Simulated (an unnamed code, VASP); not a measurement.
## MoSe in VASP and in the unnamed code

INCAR

```
SYSTEM = MoSe
  ALGO = Normal
  EDIFF = 1E-6
  EDIFFG = -0.01
  ENCUT = 600
  GGA = PE
  IBRION = 2
  ISIF = 3
  ISMEAR = 0
  ISPIN = 2
  LASPH = .TRUE.
  LCHARG = .FALSE.
  LDAU = .TRUE.
  LDAUJ = 0 0
  LDAUL = 2 -1
  LDAUPRINT = 1
  LDAUTYPE = 2
  LDAUU = 4.38 0
  LMAXMIX = 4
  LORBIT = 11
  LREAL = .FALSE.
  LWAVE = .FALSE.
  MAGMOM = 2 0
  NELM = 150
  NSW = 80
  PREC = Accurate
  SIGMA = 0.1
```

File KPOINTS:

```
k-points
0
G
  12 12 12
  0 0 0
```

File POSCAR:

```
MoSe
1.0
    0.0000000000      3.1234514948      3.1234514948
    3.1234514948      0.0000000000      3.1234514948
    3.1234514948      3.1234514948      0.0000000000
Mo Se
1 1
Direct
    0.0000000000      0.0000000000      0.0000000000
    0.2500000000      0.2500000000      0.2500000000
```

Input for the unnamed code:

```yaml
crystal:
  lattice:
    - [0.0, 3.1234517733, 3.1234517733]
    - [3.1234517733, 0.0, 3.1234517733]
    - [3.1234517733, 3.1234517733, 0.0]
  atoms:
    - { symbol: Mo, position: [0.0, 0.0, 0.0], spin: 2.0 }
    - { symbol: Se, position: [0.25, 0.25, 0.25] }
basis:
  ecutwfc: 420
kpoints:
  mp_grid: { grid: [12, 12, 12] }
hamiltonian:
  xc: pbe
  hubbard: { sites: [{ species: Mo, l: d, u_eff: 4.38 }] }
scf:
  occupations: { method: gaussian, width: 0.1 }
output:
  forces: true
  stress: true
  eigenvalues: true
  populations: true
magnetization:
  spin_polarized: true
relax:
  adjacent_minimum: "off"
  f_tol: 0.01
  max_steps: 60
  cell: { stress_tol: 0.05 }
```

Alike in both runs: task relaxation of cell and atoms; functional PBE; k mesh 12 × 12 × 12; occupations gaussian, width 0.1 eV; collinear spin; Hubbard terms Mo d U = 4.38 eV.

|  | VASP | unnamed code |
| --- | --- | --- |
| version | VASP 6.6.1 | unnamed code |
| potentials or method | VASP PAW PBE potentials, release 64 (Mo_sv, Se) | scalar-relativistic, plane waves, PAW |
| plane-wave cutoff (eV) | 600 | 420 |
| valence electrons in the cell | 20 | 30 |

```tsv
	VASP	unnamed code	unnamed code less VASP
gap on the k mesh at the Fermi level, each at its own relaxed structure (eV)	none	none	-
net moment per atom (μB)	2.00	2.00	0.000
size of the moment on the site where the two differ most (μB)	3.61	3.20	-0.416
relaxed volume (Å³/atom)	29.88	30.47	+0.594
relaxed length of the cell vector where the two differ most in proportion (Å)	4.388	4.417	+0.0289
```

Site moments also hang on the region over which each program counts them. The programs project onto different local orbitals, so the same U acts differently, and such runs can settle in different states. A gap of «none» marks a metal or a gap that the smearing closes. VASP's potentials hold 20 valence electrons a cell and the unnamed code's 30, so a difference there can come from the potentials and not from the codes. The unnamed code's warnings: filled band counts differ across k points.

Cost of the runs:

- unnamed code: 33 s of wall time on 1 thread of an Intel Xeon Platinum 8375C (Ice Lake), started by `dft run input.yaml --threads 1 --pin off --max-ram 2560MiB --backend cpu --events-out ev --progress --plain --runs-dir out`.

Each time is that of a single run on a shared host, so it is rough. The unnamed code's time covers its whole relaxation, of 2 steps. The unnamed code was a development build. These times show the scale of the cost.
